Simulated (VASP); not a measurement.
Write the native input for VASP 6.6.1 that does the following.

```yaml
Task: single point
Functional: revPBE
Potentials_or_basis: VASP PAW PBE potentials, release 64 (Sn_d, S)
Cutoff: 500 eV
k_mesh: 6 × 6 × 3
Occupations: fermi-dirac, width 0.05 eV
Spin: no spin polarisation
Dipole_correction: no
Further_INCAR_settings: ALGO = Normal; EDIFF = 1e-06; NBANDS = 20
```

The structure of SnS2 lies in POSCAR:

```
SnS2
1.0
    3.6390000000      0.0000000000      0.0000000000
   -1.8195000000      3.1514660000      0.0000000000
    0.0000000000      0.0000000000      5.8680000000
Sn S
1 2
Direct
    0.0000000000      0.0000000000      0.0000000000
    0.3333333333      0.6666666667      0.2500000000
    0.6666666667      0.3333333333      0.7500000000
```

One way to write it, as run:

INCAR

```
PREC = Accurate
ENCUT = 500
EDIFF = 1E-6
ISMEAR = -1
SIGMA = 0.05
LREAL = F
LASPH = T
NELM = 120
ALGO = Normal
ISIF = 2
LWAVE = F
LCHARG = T
GGA = RE
LELF = T
LVHAR = T
NBANDS = 20
GGA_COMPAT = F
```

KPOINTS

```
regular mesh
0
Gamma
  6 6 3
```

Potentials or basis: VASP PAW PBE potentials, release 64 (Sn_d, S).

Launch:

```bash
$ cat potpaw_PBE.64/Sn_d/POTCAR potpaw_PBE.64/S/POTCAR > POTCAR
$ mpirun -np 1 vasp_std > vasp.out
```

It gave:

```
Pressure               : 5.7 GPa
Largest force          : 0.244 eV/Å
Band gap on the k mesh : 1.52 eV (least direct gap 2.06 eV)
```

Caveat: the cell stands under pressure; the PAW data sets were made with another functional, which shifts forces and pressure a little; spin-orbit coupling is left out, which moves the levels of the heavy elements; this functional lacks dispersion, which binds layers or chains, so the pressure and a relaxed spacing across them are unreliable.

It took 21 s on 1 thread of AMD EPYC 7R13 Processor (Zen 3) (shared host), peak memory 0.15 GiB.
